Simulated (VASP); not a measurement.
A run of VASP 6.6.1 is set up as follows.

Contents of INCAR:

```
PREC = Accurate
ENCUT = 520
EDIFF = 1E-6
ISMEAR = 0
SIGMA = 0.1
LREAL = F
LASPH = T
NELM = 100
ALGO = Normal
ISIF = 2
LWAVE = F
LCHARG = F
GGA = PE
NBANDS = 37
```

File KPOINTS:

```
Automatic mesh
0
Gamma
  6 6 10
```

The input POSCAR:

```
Si3B4
1.0
    7.8185759075      0.0000000000      0.0000000000
   -3.9092879538      6.7710853573      0.0000000000
    0.0000000000      0.0000000000      3.4107794890
Si B
6 8
Direct
    0.6531945435      0.6173345584      0.7500000000
    0.9641400149      0.3468054565      0.7500000000
    0.6173345584      0.9641400149      0.2500000000
    0.3468054565      0.3826654416      0.2500000000
    0.0358599851      0.6531945435      0.2500000000
    0.3826654416      0.0358599851      0.7500000000
    0.5717071036      0.6926577857      0.2500000000
    0.1209506821      0.4282928964      0.2500000000
    0.6926577857      0.1209506821      0.7500000000
    0.4282928964      0.3073422143      0.7500000000
    0.8790493179      0.5717071036      0.7500000000
    0.3073422143      0.8790493179      0.2500000000
    0.3333333333      0.6666666667      0.2500000000
    0.6666666667      0.3333333333      0.7500000000
```

Potentials or basis: VASP PAW PBE potentials, release 64 (Si, B).

Launch:

```sh
$ cat potpaw_PBE.64/Si/POTCAR potpaw_PBE.64/B/POTCAR > POTCAR
$ mpirun -np 1 vasp_std > vasp.out
```

Task: Estimate the band gap on the k mesh.

Result: Zero (bands 24 and 25 overlap by 0.62 eV).

Task: Predict the largest force.

Result: 0.010 eV/Å.

Task: What does it give for the pressure?

Result: -0.1 GPa.

Forces on the atoms (eV/Å):
```
Si   0.001 -0.010  0.000
Si  -0.009  0.004  0.000
Si  -0.008 -0.006  0.000
Si  -0.001  0.010  0.000
Si   0.009 -0.004  0.000
Si   0.008  0.006  0.000
B    0.009  0.001  0.000
B   -0.004 -0.008  0.000
B    0.005 -0.007  0.000
B   -0.009 -0.001  0.000
B    0.004  0.008  0.000
B   -0.005  0.007  0.000
B    0.000  0.000  0.000
B    0.000  0.000  0.000
```

The PBE single point behind this (14 atoms in its input) needed 4.1 min of wall time on one MPI rank of Intel Xeon Platinum 8488C (Sapphire Rapids). The host was shared, so the time is rough.
